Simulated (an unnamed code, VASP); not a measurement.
## AlN in VASP and in the unnamed code

```
CELL_PARAMETERS angstrom
-3.11356 0.00000 0.00000
0.00000 5.39284 0.00000
1.55678 -2.69642 -4.98335
ATOMIC_POSITIONS crystal
Al 0.01620 0.33017 0.99849
Al 0.51620 0.83017 0.99849
Al 0.23229 0.91832 0.49849
Al 0.73229 0.41832 0.49849
N 0.79310 0.13639 0.61651
N 0.29310 0.63639 0.61651
N 0.07340 0.73011 0.11651
N 0.57340 0.23011 0.11651
```

Change from the starting cell: mode 4 frozen in at -0.053 Å and mode 15 at -0.028 Å (largest displacements).

Alike in both runs: task single point; functional PBEsol; k mesh 8 × 8 × 8; occupations gaussian, width 0.05 eV; no spin polarisation.

```csv
,VASP,unnamed code
version,VASP 6.6.1,unnamed code
potentials or method,"VASP PAW PBE potentials, release 64 (Al, N)","scalar-relativistic, plane waves, PAW"
plane-wave cutoff (eV),520,520
valence electrons in the cell,32,32
```

|  | VASP | unnamed code | unnamed code less VASP |
| --- | --- | --- | --- |
| gap on the k mesh at the Fermi level (eV) | 4.07 | 4.06 | -0.015 |
| least direct gap on the mesh (eV) | 4.07 | 4.06 | -0.015 |
| pressure (GPa) | 0.1 | 0.2 | +0.04 |
| traceless stress, the component that is largest in VASP (GPa) | 2.97 | 2.93 | -0.043 |
| rms of the force components (eV/Å) | 0.348 | 0.345 | -0.0028 |

VASP's potentials were made for PBE, not for PBEsol, and the unnamed code warns of the same on its side. Atom by atom the forces differ by 0.003 eV/Å (rms over components).

Run times:

- unnamed code: 15 s of wall time on 2 threads of an Arm Neoverse V1, started by `dft run input.yaml --threads 2 --pin off --max-ram 4096MiB --backend cpu --events-out ev --progress --plain --runs-dir out`.

Each time is that of a single run on a host shared with other jobs, which can slow it. A run may also have computed things that aren't shown. The unnamed code was a development build. These times show the scale of the cost.
